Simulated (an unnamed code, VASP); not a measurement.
## One calculation of Ti3AgN, two programs

```xyz
5
Lattice="4.1298 0.0000 0.0000 0.0000 4.1299 0.0000 0.0000 0.0000 4.1298" Properties=species:S:1:pos:R:3 pbc="T T T"
Ag    0.0012    0.0036    0.0041
N     2.0661    2.0686    2.0690
Ti    0.0012    2.0685    2.0690
Ti    2.0661    0.0036    2.0690
Ti    2.0661    2.0685    0.0041
```

Alike in both runs: functional r2SCAN; k mesh 5 × 5 × 5; occupations fermi-dirac, width 0.0651 eV; no spin polarisation.

The unnamed code relaxed the structure, and its values are those at the end. VASP's run is a single point on that final structure, the one shown.

|  | VASP | unnamed code |
| --- | --- | --- |
| version | VASP 6.6.1 | unnamed code |
| potentials or method | VASP PAW PBE potentials, release 64 (Ag, N, Ti_sv) | PAW plane waves |
| plane-wave cutoff (eV) | 520 | 500 |
| valence electrons in the cell | 52 | 60 |

```csv
,VASP,unnamed code,unnamed code less VASP
gap on the k mesh at the Fermi level (eV),none,none,-
pressure (GPa),0.7,0.0,-0.68
```

VASP's potentials were made for PBE, not for r2SCAN. A gap of «none» marks a metal or a gap that the smearing closes. VASP's potentials hold 52 valence electrons a cell and the unnamed code's 60, so a difference there can come from the potentials and not from the codes. The unnamed code's warnings: displaced walk ended near start symmetry, relaxation start displaced.

Cost of the runs:

- unnamed code: 217 s of wall time on 1 thread of an Intel Xeon Platinum 8259CL (Skylake/Cascade Lake), started by `dft run input.yaml --threads 1 --pin off --max-ram 2560MiB --backend cpu --events-out ev --progress --plain --runs-dir out`.

Each time is that of a single run on a host shared with other jobs, which can slow it. The unnamed code's time covers its whole relaxation, of 5 steps. The unnamed code was a development build.
